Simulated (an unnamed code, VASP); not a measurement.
# One calculation of W, two programs

```xyz
2
Lattice="0.0000 -1.9991 -1.9991 0.0000 1.9991 -1.9991 3.9983 0.0000 0.0000" Properties=species:S:1:pos:R:3 pbc="T T T"
W     1.9311   -0.0808   -1.9991
W     0.0680    0.0808    0.0000
```

Change from the starting cell: mode 4 frozen in at -0.081 Å and mode 6 at -0.068 Å (largest displacements).

Alike in both runs: task single point; functional PBEsol; k mesh 16 × 16 × 12; occupations gaussian, width 0.15 eV; no spin polarisation.

|  | VASP | unnamed code |
| --- | --- | --- |
| version | VASP 6.6.1 | unnamed code |
| potentials or method | VASP PAW PBE potentials, release 64 (W_sv) | scalar-relativistic, plane waves, PAW |
| plane-wave cutoff (eV) | 520 | 420 |
| valence electrons in the cell | 28 | 28 |

VASP gave:

| Quantity | Value |
| --- | --- |
| gap on the k mesh at the Fermi level (eV) | none |
| pressure (GPa) | 4.6 |
| traceless stress, the component that is largest in VASP (GPa) | -4.54 |
| rms of the force components (eV/Å) | 1.094 |

**Question.** Estimate the unnamed code's values.

**Answer.** gap on the k mesh at the Fermi level (eV): none; pressure (GPa): 3.9; traceless stress, the component that is largest in VASP (GPa): -4.54; rms of the force components (eV/Å): 1.080.

VASP's potentials were made for PBE, not for PBEsol, and the unnamed code warns of the same on its side. Atom by atom the forces differ by 0.014 eV/Å (rms over components). A gap of «none» marks a metal or a gap that the smearing closes.

Spin-orbit coupling is off throughout.

How long it took:

|  | VASP | unnamed code |
| --- | --- | --- |
| wall time | not given | 20 s |
| run on | 1 core | 2 threads |
| processor | AMD EPYC 9R45 (Zen 5) | Arm Neoverse N1 |
| launch command | `mpirun -np 1 vasp_std > vasp.out` | `dft run input.yaml --threads 2 --pin off --max-ram 4096MiB --backend cpu --events-out ev --progress --plain --runs-dir out` |

Each run was timed once on a host shared with other jobs, which can slow it. A time includes anything else that the run computed. The unnamed code was a development build. These times show the scale of the cost.
